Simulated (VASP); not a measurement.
# CoO (Fm-3m) in VASP: a series of runs

The runs below take CoO through single point, with PBE.

Everything below comes from runs of VASP 6.6.1. Logs are shortened: lines on timing, memory, paths and dates and some standing lists are left out, and cuts for length are marked.

### Step 1. The cell of the first run

The structure is cubic, space group Fm-3m (No. 225). Conventional cell: a = 4.102 Å, b = 4.102 Å, c = 4.102 Å, α = 90.00°, β = 90.00°, γ = 90.00°. Within 2.7 Å of Co (site symmetry m-3m) lie 6 O at 2.05 Å. O (site symmetry m-3m) has 6 Co at 2.05 Å within 2.7 Å.

### Step 2. Single point, PBE

File INCAR:

```
PREC = Accurate
ENCUT = 520
EDIFF = 1E-6
ISMEAR = 0
SIGMA = 0.05
LREAL = F
LASPH = T
NELM = 100
ALGO = Normal
ISIF = 2
LWAVE = F
LCHARG = T
GGA = PE
LELF = T
LVHAR = T
NBANDS = 14
```

File KPOINTS:

```
regular mesh
0
Gamma
  14 14 14
```

File POSCAR:

```
CoO
1.0
    0.0000000000      2.0508950807      2.0508950807
    2.0508950807      0.0000000000      2.0508950807
    2.0508950807      2.0508950807      0.0000000000
Co O
1 1
Direct
    0.0000000000      0.0000000000      0.0000000000
    0.5000000000      0.5000000000      0.5000000000
```

Potentials or basis: VASP PAW PBE potentials, release 64 (Co, O).

Started as:

```bash
$ cat potpaw_PBE.64/Co/POTCAR potpaw_PBE.64/O/POTCAR > POTCAR
$ mpirun -np 1 vasp_std > vasp.out
```

OUTCAR:

```text
PREC = Accurate
   ENCUT = 520
   EDIFF = 1E-6
   ISMEAR = 0
   LREAL = F
   LASPH = T
   NELM = 100
   ISIF = 2
   GGA = PE

 ion  position               nearest neighbor table
   1  0.000  0.000  0.000-   2 2.05   2 2.05   2 2.05   2 2.05   2 2.05   2 2.05
   2  0.500  0.500  0.500-   1 2.05   1 2.05   1 2.05   1 2.05   1 2.05   1 2.05

  LATTYP: Found a face centered cubic cell.
 ALAT       =     4.1017901614

  Lattice vectors:

 A1 = (   0.0000000000,   2.0508950807,   2.0508950807)
 A2 = (   2.0508950807,   0.0000000000,   2.0508950807)
 A3 = (   2.0508950807,   2.0508950807,   0.0000000000)

Analysis of symmetry for initial positions (statically):
=====================================================================
 Subroutine PRICEL returns:
 Original cell was already a primitive cell.

 Routine SETGRP: Setting up the symmetry group for a
 face centered cubic supercell.

 Subroutine GETGRP returns: Found 48 space group operations
 (whereof 48 operations were pure point group operations)
 out of a pool of 48 trial point group operations.

The static configuration has the point symmetry O_h .

Analysis of symmetry for dynamics (positions and initial velocities):
=====================================================================
 Subroutine PRICEL returns:
 Original cell was already a primitive cell.

 Routine SETGRP: Setting up the symmetry group for a
 face centered cubic supercell.

 Subroutine GETGRP returns: Found 48 space group operations
 (whereof 48 operations were pure point group operations)
 out of a pool of 48 trial point group operations.

The dynamic configuration has the point symmetry O_h .

 Subroutine INISYM returns: Found 48 space group operations
 (whereof 48 operations are pure point group operations),
 and found     1 'primitive' translations

----------------------------------------------------------------------------------------

                                     Primitive cell

  volume of cell :      17.2528

  direct lattice vectors                    reciprocal lattice vectors
     0.000000000  2.050895081  2.050895081    -0.243795992  0.243795992  0.243795992
     2.050895081  0.000000000  2.050895081     0.243795992 -0.243795992  0.243795992
     2.050895081  2.050895081  0.000000000     0.243795992  0.243795992 -0.243795992

  length of vectors
     2.900403638  2.900403638  2.900403638     0.422267044  0.422267044  0.422267044

  position of ions in fractional coordinates (direct lattice)
     0.000000000  0.000000000  0.000000000
     0.500000000  0.500000000  0.500000000

  ion indices of the primitive-cell ions
   primitive index   ion index
                 1           1
                 2           2

----------------------------------------------------------------------------------------

 KPOINTS: regular mesh

Automatic generation of k-mesh.
 Grid dimensions read from file:
 generate k-points for:   14   14   14

 Generating k-lattice:

  Cartesian coordinates                     Fractional coordinates (reciprocal lattice)
    -0.017413999  0.017413999  0.017413999     0.071428571  0.000000000  0.000000000
     0.017413999 -0.017413999  0.017413999     0.000000000  0.071428571  0.000000000
     0.017413999  0.017413999 -0.017413999     0.000000000  0.000000000  0.071428571

  Length of vectors
     0.030161932  0.030161932  0.030161932

  Shift w.r.t. Gamma in fractional coordinates (k-lattice)
     0.000000000  0.000000000  0.000000000

 Subroutine IBZKPT returns following result:
 ===========================================

 Found    104 irreducible k-points:

 Following reciprocal coordinates:
            Coordinates               Weight
  0.000000  0.000000  0.000000      1.000000
  0.071429  0.000000  0.000000      8.000000
  0.142857  0.000000  0.000000      8.000000
  0.214286  0.000000  0.000000      8.000000
  0.285714  0.000000  0.000000      8.000000
  0.357143  0.000000  0.000000      8.000000
[... 16 lines left out ...]
  0.214286  0.142857  0.000000     24.000000
  0.285714  0.142857  0.000000     24.000000
 [... further k-points ...]
   k-points           NKPTS =    104   k-points in BZ     NKDIM =    104   number of bands    NBANDS=     14
   number of dos      NEDOS =    301   number of ions     NIONS =      2
   total plane-waves  NPLWV =  13824
   dimension x,y,z NGX =    24 NGY =   24 NGZ =   24
   dimension x,y,z NGXF=    48 NGYF=   48 NGZF=   48
   ions per type =               1   1
   NGX,Y,Z   is equivalent  to a cutoff of  13.76, 13.76, 13.76 a.u.
   NGXF,Y,Z  is equivalent  to a cutoff of  27.51, 27.51, 27.51 a.u.
 SYSTEM =  unknown system
   PREC   = accura    normal or accurate (medium, high low for compatibility)
   ISTART =      0    job   : 0-new  1-cont  2-samecut
   ICHARG =      2    charge: 1-file 2-atom 10-const
   ISPIN  =      1    spin polarized calculation?
   LNONCOLLINEAR =      F non collinear calculations
   LSORBIT =      F    spin-orbit coupling
   LASPH  =      T    aspherical Exc in radial PAW
   ENCUT  =  520.0 eV  38.22 Ry    6.18 a.u.   5.39  5.39  5.39*2*pi/ulx,y,z
   NELM   =    100;   NELMIN=  2; NELMDL= -5     # of ELM steps
   EDIFF  = 0.1E-05   stopping-criterion for ELM
   LREAL  =      F    real-space projection
   EDIFFG = 0.1E-04   stopping-criterion for IOM
   NSW    =      0    number of steps for IOM
   IBRION =     -1    ionic relax: 0-MD 1-quasi-New 2-CG
   NFREE  =      0    steps in history (QN), initial steepest desc. (CG)
   ISIF   =      2    stress and relaxation
   ISYM   =      2    0-nonsym 1-usesym 2-fastsym
   POTIM  = 0.5000    time-step for ionic-motion
   TEBEG  =    0.0;   TEEND  =   0.0 temperature during run
   PSTRESS=    0.0 pullay stress
   NELECT =      15.0000    total number of electrons
   NUPDOWN=      -1.0000    fix difference up-down
   EMIN   =  10.00;   EMAX   =-10.00  energy-range for DOS
   EFERMI =   0.00;   METHOD = LEGACY
   ISMEAR =     0;   SIGMA  =   0.05  broadening in eV -4-tet -1-fermi 0-gaus
   EFERMI_NEDOS =   21; number of points for ismear=-14 and -15
   IALGO  =     38    algorithm
   IMIX   =      4    mixing-type and parameters
     AMIX     =   0.40;   BMIX     =  1.00
     AMIX_MAG =   1.60;   BMIX_MAG =  1.00
  volume/ion in A,a.u.               =       8.63        58.21
  Fermi-wavevector in a.u.,A,eV,Ry     =   1.562494  2.952686 33.217111  2.441389
  Thomas-Fermi vector in A             =   2.665405
   LORBIT       =      0    0 simple, 1 ext, 2 COOP (PROOUT), +10 PAW based schemes
   GGA     = PE    functional components
   LHFCALC =     F    Hartree Fock is set to
   AEXX    =    0.0000 exact exchange contribution
   IVDW    =     0    specifies the selected vdW correction
   LEPSILON=     F    determine dielectric tensor
   LRPA    =     F    only Hartree local field effects (RPA)
 non-spin polarized calculation
 Gauss-broadening in eV      SIGMA  =   0.05
  energy-cutoff  :      520.00
  volume of cell :       17.25
 maximum number of plane-waves:       487
 NGX is ok and might be reduce to    24
   NGX = 11   NGY = 11   NGZ = 11

 number of electron      15.0000002 magnetization

 Free energy of the ion-electron system (eV)
  ---------------------------------------------------
  ext. energy  EPLUGINS =         0.00000000
  ---------------------------------------------------
  free energy    TOTEN  =       -12.71824231 eV

  energy without entropy =      -12.71567128  energy(sigma->0) =      -12.71695679

 E-fermi :   9.4625     XC(G=0): -13.0844

 val. band max:        9.4571405370   @ k =  -0.2857   0.2857   0.0000
 cond. band min:       9.4643743590   @ k =  -0.4286   0.4286   0.0000
 fundamental gap:      0.0072338220
 Fermi energy:         9.4625433600

 k-point     1 :       0.0000    0.0000    0.0000
  band No.  band energies     occupation
      1     -11.9668      2.00000
      2       5.6158      2.00000
      3       5.6158      2.00000
      4       5.6158      2.00000
      5       7.7320      2.00000
      6       7.7320      2.00000
      7       7.7320      2.00000
      8       8.1952      2.00000
      9       8.1953      2.00000
     10      11.3590      0.00000
     11      26.8100      0.00000
     12      28.9927      0.00000
     13      28.9927      0.00000
     14      28.9927      0.00000

 k-point     2 :       0.0714    0.0000    0.0000
  band No.  band energies     occupation
      1     -11.9046      2.00000
      2       5.1861      2.00000
      3       5.3885      2.00000
      4       5.3885      2.00000
      5       7.7990      2.00000
      6       7.7990      2.00000
      7       7.8453      2.00000
      8       8.4351      2.00000
      9       8.4352      2.00000
     10      11.6985      0.00000
     11      25.9437      0.00000
     12      28.8560      0.00000
     13      28.8560      0.00000
     14      29.4702      0.00000

 k-point     3 :       0.1429    0.0000    0.0000
  band No.  band energies     occupation
      1     -11.7247      2.00000
      2       4.2271      2.00000
      3       4.8987      2.00000
      4       4.8987      2.00000
      5       7.9501      2.00000
      6       7.9501      2.00000
      7       8.0472      2.00000
      8       9.0006      2.00000
      9       9.0007      2.00000
     10      12.5249      0.00000
     11      24.3768      0.00000
     12      28.2752      0.00000
     13      28.2752      0.00000
     14      30.0735      0.00000
[... 324 lines left out ...]
 k-point    23 :       0.2143    0.1429    0.0000
  band No.  band energies     occupation
      1     -11.4657      2.00000
      2       3.0567      2.00000
      3       4.7177      2.00000
      4       4.8084      2.00000
      5       7.4671      2.00000
      6       8.3589      2.00000
      7       8.5809      2.00000
      8       8.7553      2.00000
      9       9.5212      0.09688
     10      13.9145      0.00000
     11      23.7692      0.00000
     12      26.0944      0.00000
     13      27.0617      0.00000
     14      28.0315      0.00000

 k-point    24 :       0.2857    0.1429    0.0000
  band No.  band energies     occupation
      1     -11.2041      2.00000
      2       2.3929      2.00000
      3       4.1362      2.00000
      4       4.3953      2.00000
      5       7.6249      2.00000
      6       8.5403      2.00000
      7       8.7645      2.00000
      8       9.2452      2.00000
      9      10.0108      0.00000
     10      14.7789      0.00000
     11      22.4308      0.00000
     12      24.7639      0.00000
     13      26.4192      0.00000
     14      28.8403      0.00000

 [... further k-points ...]
[... 5 lines left out ...]
  --------------------------------------------------------------------------------------
  -------------------------------------------------------------------------------------
  Total        0.0127428      0.0127428      0.0127428      0.0000000      0.0000000     -0.0000000
  in kB        1.1833518      1.1833518      1.1833518      0.0000000      0.0000000     -0.0000000
  external PRESSURE =       1.1833518 kB  Pullay stress =       0.0000000 kB

 VOLUME and BASIS-vectors are now :
 -----------------------------------------------------------------------------
  energy-cutoff  :      520.00
  volume of cell :       17.25
      direct lattice vectors                 reciprocal lattice vectors
     0.000000000  2.050895081  2.050895081    -0.243795992  0.243795992  0.243795992
     2.050895081  0.000000000  2.050895081     0.243795992 -0.243795992  0.243795992
     2.050895081  2.050895081  0.000000000     0.243795992  0.243795992 -0.243795992

 POSITION                                       TOTAL-FORCE (eV/Angst)
 -----------------------------------------------------------------------------------
      0.00000      0.00000      0.00000        -0.000000      0.000000      0.000000
      2.05090      2.05090      2.05090         0.000000     -0.000000     -0.000000
 -----------------------------------------------------------------------------------
    total drift:                                0.000000     -0.000000     -0.000000

  FREE ENERGIE OF THE ION-ELECTRON SYSTEM (eV)
  ---------------------------------------------------
  free  energy   TOTEN  =       -12.7182423082 eV

  energy  without entropy=      -12.7156712802  energy(sigma->0) =      -12.71695679
```

It took 29 s on 1 thread of AMD EPYC 7R13, shared host; peak memory 0.16 GiB.

Results:

```
Free energy : -12.7182 eV
Pressure    : 0.1 GPa
```

Caveat: an odd number of electrons without spin polarisation forces a metal; a magnetic or distorted state may lie lower; the run has no spin polarisation; semilocal functionals often make such compounds metallic where correlation or magnetic order opens a gap, which also shifts bond lengths. Spin polarisation is off, so any magnetic state and its effect on volume and gap are missing.

### Step 3. Single point, PBE (volume scaled by 1.020)

File INCAR:

```
  ALGO = Normal
  EDIFF = 1E-6
  ENCUT = 520
  GGA = PE
  ISIF = 2
  ISMEAR = 0
  LASPH = T
  LCHARG = F
  LREAL = F
  LWAVE = F
  NBANDS = 14
  NELM = 80
  PREC = Accurate
  SIGMA = 0.05
```

File KPOINTS:

```
k-points
0
Gamma
  14 14 14
```

File POSCAR:

```
CoO
1.0
    0.0000000000      2.0644775632      2.0644775632
    2.0644775632      0.0000000000      2.0644775632
    2.0644775632      2.0644775632      0.0000000000
Co O
1 1
Direct
    0.0000000000      0.0000000000      0.0000000000
    0.5000000000      0.5000000000      0.5000000000
```

Potentials or basis: VASP PAW PBE potentials, release 64 (Co, O).

Started as:

```bash
$ cat potpaw_PBE.64/Co/POTCAR potpaw_PBE.64/O/POTCAR > POTCAR
$ mpirun -np 1 vasp_std > vasp.out
```

It took 32 s on 1 thread of AMD EPYC 7R13, shared host; peak memory 0.16 GiB.

The run converged. Its results:

| Property | Result |
| --- | --- |
| Free energy | -12.7141 eV |
| Pressure | -4.1 GPa |

Levels at points of the mesh, in eV from the Fermi level:
| k point | band 5 | band 6 | band 7 | band 8 | band 9 | band 10 | band 11 | band 12 |
| --- | --- | --- | --- | --- | --- | --- | --- | --- |
| (0.00, 0.00, 0.00) | -1.66 | -1.66 | -1.66 | -1.21 | -1.21 | 1.79 | 17.30 | 19.38 |
| (0.50, 0.00, 0.00) | -0.61 | -0.61 | -0.28 | 1.75 | 1.75 | 5.52 | 10.49 | 14.52 |
| (0.50, 0.50, 0.00) | -2.91 | -0.72 | -0.27 | -0.27 | -0.09 | 7.14 | 10.47 | 12.79 |

Caveat: an odd number of electrons without spin polarisation forces a metal; a magnetic or distorted state may lie lower; the run has no spin polarisation; semilocal functionals often make such compounds metallic where correlation or magnetic order opens a gap, which also shifts bond lengths. Spin polarisation is off, so any magnetic state and its effect on volume and gap are missing.

### Step 4. Single point, PBE (volume scaled by 1.040)

File INCAR:

```
PREC = Accurate
ENCUT = 520
EDIFF = 1E-7
ISMEAR = 0
SIGMA = 0.05
LREAL = False
LASPH = True
NELM = 60
ALGO = Normal
ISIF = 2
LWAVE = False
LCHARG = False
GGA = PE
NBANDS = 14
```

File KPOINTS:

```
Automatic mesh
0
Gamma
  14 14 14
```

File POSCAR:

```
CoO
1.0
    0.0000000000      2.0778836373      2.0778836373
    2.0778836373      0.0000000000      2.0778836373
    2.0778836373      2.0778836373      0.0000000000
Co O
1 1
Direct
    0.0000000000      0.0000000000      0.0000000000
    0.5000000000      0.5000000000      0.5000000000
```

Potentials or basis: VASP PAW PBE potentials, release 64 (Co, O).

Started as:

```bash
$ cat potpaw_PBE.64/Co/POTCAR potpaw_PBE.64/O/POTCAR > POTCAR
$ mpirun -np 1 vasp_std > vasp.out
```

OUTCAR:

```text
PREC = Accurate
   ENCUT = 520
   EDIFF = 1E-7
   ISMEAR = 0
   LREAL = False
   LASPH = True
   NELM = 60
   ISIF = 2
   GGA = PE

 ion  position               nearest neighbor table
   1  0.000  0.000  0.000-   2 2.08   2 2.08   2 2.08   2 2.08   2 2.08   2 2.08
   2  0.500  0.500  0.500-   1 2.08   1 2.08   1 2.08   1 2.08   1 2.08   1 2.08

  LATTYP: Found a face centered cubic cell.
 ALAT       =     4.1557672746

  Lattice vectors:

 A1 = (   0.0000000000,   2.0778836373,   2.0778836373)
[... 595 lines left out ...]
------------------------ aborting loop because EDIFF is reached ----------------------------------------

  FORCE on cell =-STRESS in cart. coord.  units (eV):
  Direction    XX          YY          ZZ          XY          YZ          ZX
  --------------------------------------------------------------------------------------
  -------------------------------------------------------------------------------------
  Total       -0.9040030     -0.9040030     -0.9040030      0.0000000      0.0000000      0.0000000
  in kB      -80.7210472    -80.7210472    -80.7210472      0.0000000      0.0000000      0.0000000
  external PRESSURE =     -80.7210472 kB  Pullay stress =       0.0000000 kB

 VOLUME and BASIS-vectors are now :
 -----------------------------------------------------------------------------
  energy-cutoff  :      520.00
  volume of cell :       17.94
      direct lattice vectors                 reciprocal lattice vectors
     0.000000000  2.077883637  2.077883637    -0.240629452  0.240629452  0.240629452
     2.077883637  0.000000000  2.077883637     0.240629452 -0.240629452  0.240629452
     2.077883637  2.077883637  0.000000000     0.240629452  0.240629452 -0.240629452

 POSITION                                       TOTAL-FORCE (eV/Angst)
 -----------------------------------------------------------------------------------
      0.00000      0.00000      0.00000        -0.000000      0.000000      0.000000
      2.07788      2.07788      2.07788         0.000000     -0.000000      0.000000
 -----------------------------------------------------------------------------------
    total drift:                                0.000000     -0.000000     -0.000000

  FREE ENERGIE OF THE ION-ELECTRON SYSTEM (eV)
  ---------------------------------------------------
  free  energy   TOTEN  =       -12.7013201976 eV

  energy  without entropy=      -12.6985067998  energy(sigma->0) =      -12.69991350
```

stdout:

```text
POSCAR found type information on POSCAR CoO
 POSCAR found :  2 types and       2 ions
 scaLAPACK will be used
 LDA part: xc-table for (Slater+PW92), standard interpolation
 POSCAR, INCAR and KPOINTS ok, starting setup
 FFT: planning ... GRIDC
 FFT: planning ... GRID_SOFT
 FFT: planning ... GRID
 WAVECAR not read
 entering main loop
```

It took 39 s on 1 thread of AMD EPYC 7R13, shared host; peak memory 0.16 GiB.

What came out:

- Free energy: -12.7013 eV
- Pressure: -8.1 GPa

Levels at points of the mesh, in eV from the Fermi level:
| k point | band 6 | band 7 | band 8 | band 9 | band 10 | band 11 |
| --- | --- | --- | --- | --- | --- | --- |
| (0.00, 0.00, 0.00) | -1.59 | -1.59 | -1.16 | -1.16 | 1.69 | 17.26 |
| (0.50, 0.00, 0.00) | -0.58 | -0.26 | 1.71 | 1.71 | 5.49 | 10.31 |
| (0.50, 0.50, 0.00) | -0.69 | -0.25 | -0.25 | -0.10 | 7.01 | 10.36 |

Caveat: an odd number of electrons without spin polarisation forces a metal; a magnetic or distorted state may lie lower; the run has no spin polarisation; semilocal functionals often make such compounds metallic where correlation or magnetic order opens a gap, which also shifts bond lengths.

### Step 5. Overview

```csv
cell,gap on the mesh (eV),pressure (GPa)
"a = 2.900 Å, angles 60.0°, 2 atoms",none,0.1
"a = 2.920 Å, angles 60.0°, 2 atoms",none,-4.1
"a = 2.939 Å, angles 60.0°, 2 atoms",none,-8.1
```

Alike in all rows: task single point; level PBE; potentials or basis VASP PAW PBE potentials, release 64 (Co, O); no spin polarisation; k mesh 14 × 14 × 14; cutoff (eV) 520; smearing gaussian 0.05 eV.

Caveats: an odd number of electrons without spin polarisation forces a metal; a magnetic or distorted state may lie lower; the run has no spin polarisation; semilocal functionals often make such compounds metallic where correlation or magnetic order opens a gap, which also shifts bond lengths.

Absolute energies hang on the potentials; compare differences alone.
